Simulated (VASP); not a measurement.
Crystal: CdSe.

```
Cd Se
1.0
     4.30000    0.00000    0.00000
    -2.15000    3.72391    0.00000
     0.00000    0.00000    7.02000
Cd Se
2 2
Direct
  0.66667 0.33333 0.50000
  0.33333 0.66667 0.00000
  0.66667 0.33333 0.88500
  0.33333 0.66667 0.38500
```

| Quantity | Value |
| --- | --- |
| Program | VASP 6.6.1 |
| Task | relaxation of cell and atoms |
| Functional | PBE |
| Dispersion | D4 |
| Potentials or basis | VASP PAW PBE potentials, release 64 (Cd, Se) |
| Cutoff | 600 eV |
| k mesh | 7 × 7 × 4 |
| Occupations | fermi-dirac, width 0.05 eV |
| Spin | no spin polarisation |

At the start: pressure 1.3 GPa; volume 28.10 Å³/atom.

Q: How do energy, volume and symmetry change on relaxing?

A: Over 11 steps the energy falls by 7.3 meV/atom and the volume is 28.72 Å³/atom (+2.2 %); space group P6_3mc (No. 186, to 0.1 Å) before and after.

Step by step:
| step | energy change (eV) | largest force (eV/Å) | pressure (GPa) | volume (Å³) |
| --- | --- | --- | --- | --- |
| 1 | 0.0000 | 0.2940 | 1.25 | 112.41 |
| 2 | -0.0239 | 0.0457 | -0.46 | 116.01 |
| 3 | -0.0250 | 0.0877 | -0.20 | 115.38 |
| 4 | -0.0264 | 0.0471 | -0.01 | 114.93 |
| 5 | -0.0266 | 0.0039 | 0.19 | 114.48 |
| 6 | -0.0267 | 0.0209 | 0.11 | 114.65 |
| 7 | -0.0280 | 0.0166 | 0.10 | 114.69 |
| 8 | -0.0294 | 0.0043 | 0.04 | 114.80 |
| 9 | -0.0294 | 0.0049 | 0.04 | 114.80 |
| 10 | -0.0294 | 0.0035 | -0.05 | 115.02 |
| 11 | -0.0294 | 0.0013 | 0.01 | 114.90 |

Final structure:
```yaml
crystal:
  lattice:
    - [4.32951, 0.00000, 0.00000]
    - [-2.16475, 3.74946, 0.00000]
    - [0.00000, 0.00000, 7.07778]
  atoms:
    - { symbol: Cd, position: [0.66667, 0.33333, 0.50489] }
    - { symbol: Cd, position: [0.33333, 0.66667, 0.00490] }
    - { symbol: Se, position: [0.66667, 0.33333, 0.88011] }
    - { symbol: Se, position: [0.33333, 0.66667, 0.38011] }
```

Time and hardware: the PBE+D4 cell relaxation behind this (4 atoms in its input) needed 7.1 min of wall time on one MPI rank of Intel Xeon Platinum 8259CL (Skylake/Cascade Lake). The command was `mpirun -np 1 vasp_std > vasp.out`. The host was shared with other jobs.
